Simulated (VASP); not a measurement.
# In4GaP6 (a cell with a defect) in VASP: further runs

In4GaP6 (a cell with a defect) is run at these levels: PBEsol; tasks: single point, relaxation of the atoms.

Program: VASP 6.6.1. These are calculated values, not measurements. Logs are shortened: lines on timing, memory, paths and dates and some standing lists are left out, and cuts for length are marked.

## Step 1: The cell of the first run

The cell holds a defect, 11 atoms: a = 6.811 Å, b = 7.186 Å, c = 7.186 Å, α = 120.00°, β = 90.00°, γ = 90.00°.

## Step 2: Single point, PBEsol, collinear spin (atoms taken out, then relaxed in part)

INCAR

```
SYSTEM = In4GaP6
  PREC = Accurate
  ENCUT = 520
  EDIFF = 1E-6
  ISMEAR = 0
  SIGMA = 0.02
  LREAL = .FALSE.
  LASPH = .TRUE.
  NELM = 150
  ALGO = Normal
  ISIF = 2
  LWAVE = .FALSE.
  LCHARG = .TRUE.
  ISPIN = 2
  MAGMOM = 1 0 0 0 0 0 0 0 0 0 0
  LORBIT = 11
  GGA = PS
  LELF = .TRUE.
  LVHAR = .TRUE.
  NBANDS = 62
```

KPOINTS

```
regular mesh
0
G
  2 2 2
  0 0 0
```

POSCAR

```
In4GaP6
1.0
    0.0000000000      0.0000000000      6.8109863045
    0.0000000000      7.1857340302      0.0000000000
   -6.2230282150     -3.5928670151      0.0000000000
Ga In P
1 4 6
Direct
    0.5110038023      0.3333333333      0.3333333333
    0.5151291766      0.6666666667      1.0000000000
    0.0003746318      0.6731029949      0.6603365598
    0.0003746318      0.3205668982      0.9935636718
    0.0003746318      1.0063301069      0.3460997684
    0.8604487066      0.3333333333      0.3333333333
    0.8531542982      1.0000000000      0.6666666667
    0.8897351161      0.6666666667      1.0000000000
    0.3730621863      0.6174434339      0.6488316657
    0.3730621863      0.3647215651      1.0492232327
    0.3730621863      1.0178350010      0.3019451016
```

Potentials or basis: VASP PAW PBE potentials, release 64 (Ga_d, In_d, P).

Started as:

```console
cat potpaw_PBE.64/Ga_d/POTCAR potpaw_PBE.64/In_d/POTCAR potpaw_PBE.64/P/POTCAR > POTCAR
mpirun -np 1 vasp_std > vasp.out
```

OUTCAR:

```text
SYSTEM = In4GaP6
   PREC = Accurate
   ENCUT = 520
   EDIFF = 1E-6
   ISMEAR = 0
   LREAL = .FALSE.
   LASPH = .TRUE.
   NELM = 150
   ISIF = 2
   ISPIN = 2
   LORBIT = 11
   GGA = PS

 ion  position               nearest neighbor table
   1  0.511  0.333  0.333-  11 2.36  10 2.36   9 2.36   6 2.38
   2  0.515  0.667  0.000-   8 2.55   9 2.56  10 2.56  11 2.56
   3  0.000  0.673  0.660-   7 2.53   9 2.56   8 2.58   6 2.58
   4  0.000  0.321  0.994-   7 2.53  10 2.56   8 2.58   6 2.58
   5  0.000  0.006  0.346-   7 2.53  11 2.56   8 2.58   6 2.58
   6  0.860  0.333  0.333-   1 2.38   5 2.58   4 2.58   3 2.58
   7  0.853  0.000  0.667-   3 2.53   4 2.53   5 2.53
   8  0.890  0.667  0.000-   2 2.55   3 2.58   5 2.58   4 2.58
   9  0.373  0.617  0.649-   1 2.36   2 2.56   3 2.56
  10  0.373  0.365  0.049-   1 2.36   2 2.56   4 2.56
  11  0.373  0.018  0.302-   1 2.36   2 2.56   5 2.56

  LATTYP: Found a hexagonal cell.
 ALAT       =     7.1857340302
 C/A-ratio  =     0.9478483723

  Lattice vectors:

 A1 = (   0.0000000000,   7.1857340302,   0.0000000000)
 A2 = (  -6.2230282150,  -3.5928670151,   0.0000000000)
 A3 = (   0.0000000000,   0.0000000000,   6.8109863045)

Analysis of symmetry for initial positions (statically):
=====================================================================
 Subroutine PRICEL returns:
 Original cell was already a primitive cell.

 Routine SETGRP: Setting up the symmetry group for a
 hexagonal supercell.

 Subroutine GETGRP returns: Found  3 space group operations
 (whereof  1 operations were pure point group operations)
 out of a pool of 24 trial point group operations.

The static configuration has the point symmetry C_1 .
 The point group associated with its full space group is C_3 .

Analysis of symmetry for dynamics (positions and initial velocities):
=====================================================================
 Subroutine PRICEL returns:
 Original cell was already a primitive cell.

 Routine SETGRP: Setting up the symmetry group for a
 hexagonal supercell.

 Subroutine GETGRP returns: Found  3 space group operations
 (whereof  1 operations were pure point group operations)
 out of a pool of 24 trial point group operations.

The dynamic configuration has the point symmetry C_1 .
 The point group associated with its full space group is C_3 .

Analysis of structural, dynamic, and magnetic symmetry:
=====================================================================
 Subroutine PRICEL returns:
 Original cell was already a primitive cell.

 Routine SETGRP: Setting up the symmetry group for a
 hexagonal supercell.

 Subroutine GETGRP returns: Found  3 space group operations
 (whereof  1 operations were pure point group operations)
 out of a pool of 24 trial point group operations.

The overall configuration has the point symmetry C_1 .
 The point group associated with its full space group is C_3 .

 Subroutine INISYM returns: Found  3 space group operations
 (whereof  1 operations are pure point group operations),
 and found     1 'primitive' translations

----------------------------------------------------------------------------------------

                                     Primitive cell

  volume of cell :     304.5670

  direct lattice vectors                    reciprocal lattice vectors
     0.000000000  0.000000000  6.810986305     0.000000000  0.000000000  0.146821614
     0.000000000  7.185734030  0.000000000    -0.080346735  0.139164628  0.000000000
    -6.223028215 -3.592867015  0.000000000    -0.160693470  0.000000000  0.000000000

  length of vectors
     6.810986305  7.185734030  7.185734030     0.146821614  0.160693470  0.160693470

  position of ions in fractional coordinates (direct lattice)
     0.511003802  0.333333333  0.333333333
     0.515129177  0.666666667  0.000000000
     0.000374632  0.673102995  0.660336560
     0.000374632  0.320566898  0.993563672
     0.000374632  0.006330107  0.346099768
     0.860448707  0.333333333  0.333333333
     0.853154298  1.000000000  0.666666667
     0.889735116  0.666666667  0.000000000
     0.373062186  0.617443434  0.648831666
     0.373062186  0.364721565  0.049223233
     0.373062186  0.017835001  0.301945102

  ion indices of the primitive-cell ions
   primitive index   ion index
[... 59 lines left out ...]
   LASPH  =      T    aspherical Exc in radial PAW
   ENCUT  =  520.0 eV  38.22 Ry    6.18 a.u.  12.66 13.36 13.36*2*pi/ulx,y,z
   NELM   =    150;   NELMIN=  2; NELMDL= -5     # of ELM steps
   EDIFF  = 0.1E-05   stopping-criterion for ELM
   LREAL  =      F    real-space projection
   EDIFFG = 0.1E-04   stopping-criterion for IOM
   NSW    =      0    number of steps for IOM
   IBRION =     -1    ionic relax: 0-MD 1-quasi-New 2-CG
   NFREE  =      0    steps in history (QN), initial steepest desc. (CG)
   ISIF   =      2    stress and relaxation
   ISYM   =      2    0-nonsym 1-usesym 2-fastsym
   POTIM  = 0.5000    time-step for ionic-motion
   TEBEG  =    0.0;   TEEND  =   0.0 temperature during run
   PSTRESS=    0.0 pullay stress
   NELECT =      95.0000    total number of electrons
   NUPDOWN=      -1.0000    fix difference up-down
   EMIN   =  10.00;   EMAX   =-10.00  energy-range for DOS
   EFERMI =   0.00;   METHOD = LEGACY
   ISMEAR =     0;   SIGMA  =   0.02  broadening in eV -4-tet -1-fermi 0-gaus
   EFERMI_NEDOS =   21; number of points for ismear=-14 and -15
   IALGO  =     38    algorithm
   IMIX   =      4    mixing-type and parameters
     AMIX     =   0.40;   BMIX     =  1.00
     AMIX_MAG =   1.60;   BMIX_MAG =  1.00
  volume/ion in A,a.u.               =      27.69       186.85
  Fermi-wavevector in a.u.,A,eV,Ry     =   1.110252  2.098073 16.771363  1.232660
  Thomas-Fermi vector in A             =   2.246802
   LORBIT       =     11    0 simple, 1 ext, 2 COOP (PROOUT), +10 PAW based schemes
   GGA     = PS    functional components
   LHFCALC =     F    Hartree Fock is set to
   AEXX    =    0.0000 exact exchange contribution
   IVDW    =     0    specifies the selected vdW correction
   LEPSILON=     F    determine dielectric tensor
   LRPA    =     F    only Hartree local field effects (RPA)
 spin polarized calculation
 Gauss-broadening in eV      SIGMA  =   0.02
  energy-cutoff  :      520.00
  volume of cell :      304.57
 maximum number of plane-waves:      8287
 NGX is ok and might be reduce to    54
   NGX = 25   NGY = 27   NGZ = 27

 number of electron      95.0000002 magnetization       0.7500148

 Free energy of the ion-electron system (eV)
  ---------------------------------------------------
  ext. energy  EPLUGINS =         0.00000000
  ---------------------------------------------------
  free energy    TOTEN  =       -48.02558888 eV

  energy without entropy =      -48.02366027  energy(sigma->0) =      -48.02462457

 E-fermi :   3.1778     XC(G=0):  -8.8759

 val. band max:        3.1716606393   @ k =   0.5000   0.5000   0.0000
 cond. band min:       3.2859427748   @ k =   0.0000   0.5000   0.0000
 fundamental gap:      0.1142821355
 Fermi energy:         3.1777526457

 spin component 1

 k-point     1 :       0.0000    0.0000    0.0000
  band No.  band energies     occupation
      1     -11.0853      1.00000
      2     -11.0853      1.00000
      3     -11.0576      1.00000
      4     -10.9704      1.00000
      5     -10.9704      1.00000
      6     -10.7718      1.00000
[... 237 lines left out ...]
     58       7.7162      0.00000
     59       7.8244      0.00000
 Fermi energy:         3.1777526457

 spin component 2

 k-point     1 :       0.0000    0.0000    0.0000
  band No.  band energies     occupation
      1     -11.0803      1.00000
      2     -11.0803      1.00000
      3     -11.0550      1.00000
      4     -10.9684      1.00000
      5     -10.9684      1.00000
      6     -10.7680      1.00000
[... 237 lines left out ...]
     58       7.7483      0.00000
     59       7.8637      0.00000
 [bands above 59 left out]

------------------------ aborting loop because EDIFF is reached ----------------------------------------

  FORCE on cell =-STRESS in cart. coord.  units (eV):
  Direction    XX          YY          ZZ          XY          YZ          ZX
  --------------------------------------------------------------------------------------
  -------------------------------------------------------------------------------------
  Total       -5.0269742     -5.0269742     -4.6715356      0.0000001     -0.0000000      0.0000000
  in kB      -26.4444369    -26.4444369    -24.5746492      0.0000006     -0.0000000      0.0000000
  external PRESSURE =     -25.8211743 kB  Pullay stress =       0.0000000 kB

 VOLUME and BASIS-vectors are now :
 -----------------------------------------------------------------------------
  energy-cutoff  :      520.00
  volume of cell :      304.57
      direct lattice vectors                 reciprocal lattice vectors
     0.000000000  0.000000000  6.810986305     0.000000000  0.000000000  0.146821614
     0.000000000  7.185734030  0.000000000    -0.080346735  0.139164628  0.000000000
    -6.223028215 -3.592867015  0.000000000    -0.160693470  0.000000000  0.000000000

 POSITION                                       TOTAL-FORCE (eV/Angst)
 -----------------------------------------------------------------------------------
     -2.07434      1.19762      3.48044         0.000000      0.000000      0.011908
      0.00000      4.79049      3.50854         0.000000      0.000000      0.015277
     -4.10929      2.46424      0.00255         0.002655      0.008073     -0.015400
     -6.18297     -1.26623      0.00255         0.005664     -0.006336     -0.015400
     -2.15379     -1.19800      0.00255        -0.008319     -0.001737     -0.015400
     -2.07434      1.19762      5.86050         0.000000      0.000000     -0.016740
     -4.14869     -2.39524      5.81082         0.000000      0.000000      0.004335
      0.00000      4.79049      6.05997         0.000000      0.000000     -0.006217
     -4.03770      2.10562      2.54092         0.005702     -0.008701      0.012545
     -0.30632      2.44394      2.54092        -0.010386     -0.000587      0.012545
     -1.87901     -0.95669      2.54092         0.004684      0.009288      0.012545
 -----------------------------------------------------------------------------------
    total drift:                               -0.000002     -0.000003     -0.000915

  FREE ENERGIE OF THE ION-ELECTRON SYSTEM (eV)
  ---------------------------------------------------
  free  energy   TOTEN  =       -48.0255888767 eV

  energy  without entropy=      -48.0236602731  energy(sigma->0) =      -48.02462457

 total charge

# of ion       s       p       d       tot
------------------------------------------
    1        0.870   0.821  10.008  11.700
    2        0.838   0.741   9.889  11.468
    3        0.829   0.741   9.892  11.462
    4        0.829   0.741   9.892  11.462
    5        0.829   0.741   9.892  11.462
    6        1.031   1.450   0.000   2.481
    7        1.066   1.379   0.000   2.446
    8        1.034   1.445   0.000   2.479
    9        1.069   1.363   0.000   2.432
   10        1.069   1.363   0.000   2.432
   11        1.069   1.363   0.000   2.432
--------------------------------------------------
tot         10.535  12.147  49.574  72.256

 magnetization (x)

# of ion       s       p       d       tot
------------------------------------------
    1       -0.001   0.001   0.004   0.004
    2       -0.001   0.007   0.004   0.009
    3       -0.001   0.001   0.001   0.001
    4       -0.001   0.001   0.001   0.001
    5       -0.001   0.001   0.001   0.001
    6       -0.000  -0.004   0.000  -0.004
    7        0.007   0.037   0.000   0.043
    8        0.000   0.002   0.000   0.003
    9        0.005   0.092   0.000   0.097
   10        0.005   0.092   0.000   0.097
   11        0.005   0.092   0.000   0.097
--------------------------------------------------
tot          0.017   0.323   0.010   0.349
```

Run time: 3.4 min. Hardware: 1 thread of AMD EPYC 7R13 (Zen 3), shared host; peak memory 0.55 GiB.

What came out:

- Free energy: -48.0256 eV
- Pressure: -2.6 GPa
- Largest force: 0.018 eV/Å
- Net moment: 0.75 μB per cell
- Site moments: Ga +0.00; In +0.01, +0.00 (each value once); P -0.00, +0.04, +0.00, +0.10 (each value once) μB
- Valence electrons inside the program's atomic spheres: Ga 11.70; In 11.47, 11.46 (each value once); P 2.48, 2.45, 2.43 (each value once)

Forces on the atoms (eV/Å):
```
Ga   0.000  0.000  0.012
In   0.000  0.000  0.015
In   0.003  0.008 -0.015
In   0.006 -0.006 -0.015
In  -0.008 -0.002 -0.015
P    0.000  0.000 -0.017
P    0.000  0.000  0.004
P    0.000  0.000 -0.006
P    0.006 -0.009  0.013
P   -0.010 -0.001  0.013
P    0.005  0.009  0.013
```

Caveat: the k points lie up to 0.50 Å⁻¹ apart; the cell differs from its parent crystal (atoms taken out, then relaxed in part); a moment this small can come from the mesh or the smearing; the PAW data sets were made with another functional, which shifts forces and pressure a little; spin-orbit coupling is left out, which moves the levels of the heavy elements.

## Step 3: Single point, PBEsol, collinear spin

INCAR

```
SYSTEM = In4GaP6
PREC = Accurate ; ENCUT = 520
EDIFF = 1E-6 ; ISMEAR = 0
SIGMA = 0.02 ; LREAL = .FALSE.
LASPH = .TRUE. ; NELM = 150
ALGO = Normal ; ISIF = 2
LWAVE = .FALSE. ; LCHARG = .FALSE.
ISPIN = 2 ; MAGMOM = 0 0 0 0 0 0 0 0 0.12 0.12 0.12
LORBIT = 11 ; GGA = PS
NBANDS = 62
```

KPOINTS is that of step 2.

POSCAR

```
In4GaP6
1.0
    0.0000000000      0.0000000000      6.8109863045
    0.0000000000      7.1857340302      0.0000000000
   -6.2230282150     -3.5928670151      0.0000000000
Ga In P
1 4 6
Direct
    0.5110038171      0.3333333073      0.3333333754
    0.5151292108      0.6666666023      0.9999999655
    0.0003746888      0.6731030399      0.6603365529
    0.0003746888      0.3205668719      0.9935637099
    0.0003746888      1.0063301297      0.3460998288
    0.8604486543      0.3333333073      0.3333333754
    0.8531542629      0.9999999125      0.6666665901
    0.8897351616      0.6666666023      0.9999999655
    0.3730621215      0.6174433967      0.6488317039
    0.3730621215      0.3647216359      1.0492232679
    0.3730621215      1.0178350090      0.3019451198
```

Potentials or basis: VASP PAW PBE potentials, release 64 (Ga_d, In_d, P).

Started as:

```console
cat potpaw_PBE.64/Ga_d/POTCAR potpaw_PBE.64/In_d/POTCAR potpaw_PBE.64/P/POTCAR > POTCAR
mpirun -np 1 vasp_std > vasp.out
```

OUTCAR:

```text
SYSTEM = In4GaP6
   PREC = Accurate
   ENCUT = 520
   EDIFF = 1E-6
   ISMEAR = 0
   LREAL = .FALSE.
   LASPH = .TRUE.
   NELM = 150
   ISIF = 2
   ISPIN = 2
   LORBIT = 11
   GGA = PS

 ion  position               nearest neighbor table
   1  0.511  0.333  0.333-  11 2.36   9 2.36  10 2.36   6 2.38
   2  0.515  0.667  1.000-   8 2.55  10 2.56   9 2.56  11 2.56
   3  0.000  0.673  0.660-   7 2.53   9 2.56   8 2.58   6 2.58
   4  0.000  0.321  0.994-   7 2.53  10 2.56   8 2.58   6 2.58
   5  0.000  0.006  0.346-   7 2.53  11 2.56   8 2.58   6 2.58
   6  0.860  0.333  0.333-   1 2.38   5 2.58   4 2.58   3 2.58
   7  0.853  1.000  0.667-   3 2.53   5 2.53   4 2.53
   8  0.890  0.667  1.000-   2 2.55   4 2.58   3 2.58   5 2.58
   9  0.373  0.617  0.649-   1 2.36   2 2.56   3 2.56
  10  0.373  0.365  0.049-   1 2.36   2 2.56   4 2.56
  11  0.373  0.018  0.302-   1 2.36   2 2.56   5 2.56

  LATTYP: Found a hexagonal cell.
 ALAT       =     7.1857340302
 C/A-ratio  =     0.9478483723

  Lattice vectors:
[... 736 lines left out ...]
    total drift:                               -0.000509     -0.000572     -0.000969

  FREE ENERGIE OF THE ION-ELECTRON SYSTEM (eV)
  ---------------------------------------------------
  free  energy   TOTEN  =       -48.0255875030 eV

  energy  without entropy=      -48.0236588977  energy(sigma->0) =      -48.02462320

 total charge

# of ion       s       p       d       tot
------------------------------------------
    1        0.870   0.821  10.008  11.700
    2        0.838   0.741   9.889  11.468
    3        0.829   0.741   9.892  11.462
    4        0.829   0.741   9.892  11.462
    5        0.829   0.741   9.892  11.462
    6        1.031   1.450   0.000   2.481
    7        1.066   1.379   0.000   2.446
    8        1.034   1.445   0.000   2.479
    9        1.069   1.363   0.000   2.432
   10        1.069   1.363   0.000   2.432
   11        1.069   1.363   0.000   2.432
--------------------------------------------------
tot         10.535  12.147  49.574  72.256

 magnetization (x)

# of ion       s       p       d       tot
------------------------------------------
    1       -0.001   0.001   0.004   0.004
    2       -0.001   0.007   0.004   0.009
    3       -0.001   0.001   0.001   0.001
    4       -0.001   0.001   0.001   0.001
    5       -0.001   0.001   0.001   0.001
    6       -0.000  -0.004   0.000  -0.004
    7        0.007   0.037   0.000   0.043
    8        0.000   0.002   0.000   0.003
    9        0.005   0.092   0.000   0.097
   10        0.005   0.092   0.000   0.097
   11        0.005   0.092   0.000   0.097
--------------------------------------------------
tot          0.017   0.323   0.010   0.349
```

Wall time 3.3 min (1 thread of AMD EPYC 7R13 (Zen 3), shared host); peak memory 0.55 GiB.

Results:

```yaml
Free_energy: -48.0256 eV
Pressure: -2.6 GPa
Largest_force: 0.018 eV/Å
Net_moment: 0.75 μB per cell
Site_moments: Ga +0.00; In +0.01, +0.00 (each value once); P -0.00, +0.04, +0.00, +0.10 (each value once) μB
Valence_electrons_inside_the_program's_atomic_spheres: Ga 11.70; In 11.47, 11.46 (each value once); P 2.48, 2.45, 2.43 (each value once)
```

Forces on the atoms (eV/Å):
```
Ga   0.000  0.000  0.012
In   0.000  0.000  0.015
In   0.003  0.008 -0.015
In   0.006 -0.006 -0.015
In  -0.008 -0.002 -0.015
P    0.000  0.000 -0.017
P    0.000  0.000  0.005
P    0.000  0.000 -0.006
P    0.006 -0.009  0.013
P   -0.010 -0.001  0.013
P    0.005  0.009  0.013
```

Stress tensor (GPa, compression positive):
```
-2.65  0.00  0.00
 0.00 -2.65  0.00
 0.00  0.00 -2.46
```

Caveat: the k points lie up to 0.50 Å⁻¹ apart; a moment this small can come from the mesh or the smearing; the PAW data sets were made with another functional, which shifts forces and pressure a little; spin-orbit coupling is left out, which moves the levels of the heavy elements.

[end of part 1 of 2]
